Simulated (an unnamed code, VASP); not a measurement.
AlN: VASP beside the unnamed code

```
CELL_PARAMETERS angstrom
3.08864 0.00000 0.00000
-1.54432 2.67484 0.00000
0.00000 0.00000 4.94308
ATOMIC_POSITIONS crystal
Al 0.66667 0.33333 0.49901
Al 0.33333 0.66667 0.99901
N 0.66667 0.33333 0.88099
N 0.33333 0.66667 0.38099
```

Alike in both runs: functional LDA; k mesh 9 × 9 × 4; occupations gaussian, width 0.02 eV; no spin polarisation.

The unnamed code relaxed the structure, and its values are those at the end. VASP's run is a single point on that final structure, the one shown.

|  | VASP | unnamed code |
| --- | --- | --- |
| version | VASP 6.6.1 | unnamed code |
| potentials or method | VASP PAW LDA potentials, release 64 (Al, N), cutoff 520 eV | scalar-relativistic, plane waves, PAW |
| valence electrons in the cell | 16 | 16 |

VASP gave:

| Item | Value |
| --- | --- |
| gap on the k mesh at the Fermi level (eV) | 4.42 |
| least direct gap on the mesh (eV) | 4.42 |
| pressure (GPa) | 0.7 |

Task: Which values does the unnamed code return?

Result: gap on the k mesh at the Fermi level (eV): 4.42; least direct gap on the mesh (eV): 4.42; pressure (GPa): 0.0.

LDA's correlation is that of Perdew and Zunger in VASP and of Perdew and Wang (1992) in the unnamed code.

Cost of the runs:

- unnamed code: 5.7 s of wall time on 8 threads of an Arm Neoverse N1, started by `dft run input.yaml --threads 8 --pin off --max-ram 22528MiB --backend cpu --events-out ev --progress --plain --runs-dir out`.

Each time is that of a single run on a host shared with other jobs, which can slow it. The unnamed code's time covers its whole relaxation, of 8 steps. The unnamed code was a development build. These times show the scale of the cost.
